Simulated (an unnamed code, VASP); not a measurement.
B in VASP and in the unnamed code

INCAR

```
SYSTEM = B
  ALGO = Fast
  EDIFF = 1E-7
  EDIFFG = -0.01
  ENCUT = 600
  GGA = PE
  IBRION = 2
  ISIF = 3
  ISMEAR = 0
  LASPH = .True.
  LCHARG = .False.
  LREAL = .False.
  LWAVE = .False.
  NELM = 100
  NSW = 100
  PREC = Accurate
  SIGMA = 0.1
```

KPOINTS

```
k-points
0
Gamma
  26 26 26
  0 0 0
```

POSCAR

```
B
1.0
    0.0000000000      1.6034938819      2.6697746115
    1.5801505302      0.0000000000      2.6697746115
    1.5801505302      1.6034938819      0.0000000000
B
2
Direct
    0.5000000000      0.5000000000      0.5000000000
    0.7500000000      0.7500000000      0.7500000000
```

Input for the unnamed code:

```yaml
crystal:
  lattice:
    - [0.0, 1.6034938819, 2.6697746115]
    - [1.5801505302, 0.0, 2.6697746115]
    - [1.5801505302, 1.6034938819, 0.0]
  atoms:
    - { symbol: B, position: [0.5, 0.5, 0.5] }
    - { symbol: B, position: [0.75, 0.75, 0.75] }
basis:
  ecutwfc: 420
kpoints:
  mp_grid: { grid: [26, 26, 26] }
hamiltonian:
  xc: pbe
scf:
  occupations: { method: gaussian, width: 0.1 }
output:
  forces: true
  stress: true
  eigenvalues: true
  write_density: true
  write_potential: true
  elf: true
  volumetric_format: npy
relax:
  adjacent_minimum: "off"
  f_tol: 0.01
  max_steps: 80
  cell: { stress_tol: 0.05 }
```

Alike in both runs: task relaxation of cell and atoms; functional PBE; k mesh 26 × 26 × 26; occupations gaussian, width 0.1 eV; no spin polarisation.

|  | VASP | unnamed code |
| --- | --- | --- |
| version | VASP 6.6.1 | unnamed code |
| potentials or method | VASP PAW PBE potentials, release 64 (B) | scalar-relativistic, plane waves, PAW |
| plane-wave cutoff (eV) | 600 | 420 |
| valence electrons in the cell | 6 | 6 |

```csv
,VASP,unnamed code,unnamed code less VASP
"gap on the k mesh at the Fermi level, each at its own relaxed structure (eV)",none,none,-
relaxed volume (Å³/atom),6.75,6.75,+0.003
relaxed length of the cell vector where the two differ most in proportion (Å),2.248,2.248,+0.0005
```

A gap of «none» marks a metal or a gap that the smearing closes.

Time and hardware:

|  | VASP | unnamed code |
| --- | --- | --- |
| wall time | not given | 127 s |
| run on | 1 core | 1 thread |
| processor | AMD EPYC 9755 | Arm Neoverse V1 |
| launch command | `mpirun -np 1 vasp_std > vasp.out` | `dft run input.yaml --threads 1 --pin off --max-ram 2560MiB --backend cpu --events-out ev --progress --plain --runs-dir out` |

Each time is that of a single run on a host shared with other jobs, which can slow it. The unnamed code's time covers its whole relaxation, of 6 steps. The unnamed code was a development build. These times show the scale of the cost.
